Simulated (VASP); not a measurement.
The system is LiBr.

```
Br Li
1.0
     0.00000    2.75065    2.75065
     2.75065    0.00000    2.75065
     2.75065    2.75065    0.00000
Br Li
1 1
Cartesian
  2.7506 2.7506 2.7506
  0.0000 0.0000 0.0000
```

Base run:

| Quantity | Value |
| --- | --- |
| Program | VASP 6.6.1 |
| Functional | BLYP |
| Potentials or basis | VASP PAW PBE potentials, release 64 (Br, Li_sv) |
| Cutoff | 750 eV |
| k mesh | 8 × 8 × 8 |
| Occupations | gaussian, width 0.05 eV |
| Spin | no spin polarisation |

Its results: band gap on the k mesh 5.12 eV, direct; pressure 1.7 GPa.

Task: After a change of settings the same cell gave: band gap on the k mesh 4.94 eV, direct; pressure 0.1 GPa. Which change was it?
A. functional from BLYP to PBE
B. functional from BLYP to PBEsol; occupations from gaussian, width 0.05 eV to fermi-dirac, width 0.05 eV
C. functional from BLYP to RPBE; occupations from gaussian, width 0.05 eV to gaussian, width 0.02 eV

Result: A.

PBE binds more tightly than BLYP, so the same cell stands under less pressure.

Caveats: the PAW data sets were made with another functional, which shifts forces and pressure a little (some runs).

Wall time of the runs with 2 atoms in the input: RPBE single point, 12 s; PBE single point, 16 s; BLYP single point, 18 s; PBEsol single point, 24 s. They ran on one MPI rank of AMD EPYC 7R43 (Zen 3) or Intel Xeon 6975P-C (Granite Rapids). The times give a sense of scale, and aren't a controlled comparison. The hosts were shared with other jobs.
